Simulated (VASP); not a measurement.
The system is GaN.

```
CELL_PARAMETERS angstrom
3.00512 0.00000 0.00000
-1.50256 2.60251 0.00000
0.00000 0.00000 5.09548
ATOMIC_POSITIONS crystal
Ga 0.00000 0.00000 0.00000
Ga 0.00000 0.00000 0.50000
N 0.33333 0.66667 0.25000
N 0.66667 0.33333 0.75000
```

| Quantity | Value |
| --- | --- |
| Program | VASP 6.6.1 |
| Task | relaxation of cell and atoms |
| Functional | PBEsol |
| Potentials or basis | VASP PAW PBE potentials, release 64 (Ga_d, N) |
| Cutoff | 600 eV |
| k mesh | 12 × 12 × 4 |
| Occupations | fermi-dirac, width 0.02 eV |
| Spin | no spin polarisation |

At the start: pressure -6.9 GPa; volume 9.96 Å³/atom.

Task: Where does the relaxation end?

Result: Over 6 steps the energy falls by 7.4 meV/atom and the volume is 9.62 Å³/atom (-3.4 %); space group P6_3/mmc (No. 194, to 0.1 Å) before and after.

The path:
| step | energy change (eV) | largest force (eV/Å) | pressure (GPa) | volume (Å³) |
| --- | --- | --- | --- | --- |
| 1 | 0.0000 | 0.0000 | -6.86 | 39.85 |
| 2 | -0.0065 | 0.0000 | 6.71 | 37.44 |
| 3 | -0.0292 | 0.0000 | -0.04 | 38.54 |
| 4 | -0.0292 | 0.0000 | 0.09 | 38.52 |
| 5 | -0.0294 | 0.0000 | 0.12 | 38.49 |
| 6 | -0.0295 | 0.0000 | 0.03 | 38.50 |

Final structure:
```yaml
crystal:
  lattice:
    - [2.96952, 0.00000, 0.00000]
    - [-1.48476, 2.57168, 0.00000]
    - [0.00000, 0.00000, 5.04146]
  atoms:
    - { symbol: Ga, position: [0.00000, 0.00000, 0.00000] }
    - { symbol: Ga, position: [0.00000, 0.00000, 0.50000] }
    - { symbol: N, position: [0.33333, 0.66667, 0.25000] }
    - { symbol: N, position: [0.66667, 0.33333, 0.75000] }
```

Caveat: the PAW data sets were made with another functional, which shifts forces and pressure a little.

Cost: the PBEsol cell relaxation behind this (4 atoms in its input) took 3.1 min on one MPI rank of Intel Xeon Platinum 8488C (Sapphire Rapids). Command: `mpirun -np 1 vasp_std > vasp.out`. The host was shared with other jobs, which can slow a run.
